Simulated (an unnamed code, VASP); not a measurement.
**Ti in VASP and in the unnamed code**

```
Ti
1.0
    -1.64100    1.64100    1.64100
     1.64100   -1.64100    1.64100
     3.28200    3.28200    0.00000
Ti
2
Direct
  0.00000 0.00000 0.01616
  0.50000 0.50000 0.48384
```

Change from the starting cell: mode 5 (139.9 1/cm) frozen in, largest displacement +0.075 Å.

Alike in both runs: task single point; functional r2SCAN; k mesh 18 × 18 × 10; occupations gaussian, width 0.15 eV; no spin polarisation.

|  | VASP | unnamed code |
| --- | --- | --- |
| version | VASP 6.6.1 | unnamed code |
| potentials or method | VASP PAW PBE potentials, release 64 (Ti_sv) | scalar-relativistic, plane waves, PAW |
| plane-wave cutoff (eV) | 520 | 500 |
| valence electrons in the cell | 24 | 24 |

VASP gave:

| Item | Value |
| --- | --- |
| gap on the k mesh at the Fermi level (eV) | none |
| pressure (GPa) | -1.8 |
| traceless stress, the component that is largest in VASP (GPa) | 1.24 |
| rms of the force components (eV/Å) | 0.163 |

**Question.** Which values does the unnamed code return?

**Answer.** gap on the k mesh at the Fermi level (eV): none; pressure (GPa): -2.3; traceless stress, the component that is largest in VASP (GPa): 1.22; rms of the force components (eV/Å): 0.150.

VASP's potentials were made for PBE, not for r2SCAN. Atom by atom the forces differ by 0.012 eV/Å (rms over components). A gap of «none» marks a metal or a gap that the smearing closes.

Time and hardware:

- unnamed code: 19 s of wall time on 2 threads of an Arm Neoverse V1, started by `dft run input.yaml --threads 2 --pin off --max-ram 5120MiB --backend cpu --events-out ev --progress --plain --runs-dir out`.

Each run was timed once on a shared host, so it is rough. A time includes anything else that the run computed. The unnamed code was a development build. These times show the scale of the cost.
